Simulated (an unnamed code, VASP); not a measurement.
**One calculation of Hf, two programs**

```xyz
4
Lattice="4.9093 0.0000 0.0000 -2.4547 4.2516 0.0000 0.0000 0.0000 4.8126" Properties=species:S:1:pos:R:3 pbc="T T T"
Hf    0.0000    0.0000    1.2031
Hf    0.0000    0.0000    3.6094
Hf    0.0000    2.8344    3.6094
Hf    2.4547    1.4172    1.2031
```

Alike in both runs: functional PBEsol; k mesh 6 × 6 × 2; occupations gaussian, width 0.1 eV; no spin polarisation.

The unnamed code relaxed the structure, and its values are those at the end. VASP's run is a single point on that final structure, the one shown.

|  | VASP | unnamed code |
| --- | --- | --- |
| version | VASP 6.6.1 | unnamed code |
| potentials or method | VASP PAW PBE potentials, release 64 (Hf_pv) | scalar-relativistic, plane waves, PAW |
| plane-wave cutoff (eV) | 520 | 420 |
| valence electrons in the cell | 40 | 104 |

The unnamed code gave:

| Item | Value |
| --- | --- |
| gap on the k mesh at the Fermi level (eV) | none |
| pressure (GPa) | 0.2 |

Q: What did VASP give for the same quantities?

A: gap on the k mesh at the Fermi level (eV): none; pressure (GPa): -0.2.

VASP's potentials were made for PBE, not for PBEsol. A gap of «none» marks a metal or a gap that the smearing closes. VASP's potentials hold 40 valence electrons a cell and the unnamed code's 104, so a difference there can come from the potentials and not from the codes.

The k mesh is coarse, so the values compare programs but aren't converged. Spin-orbit coupling is off throughout.
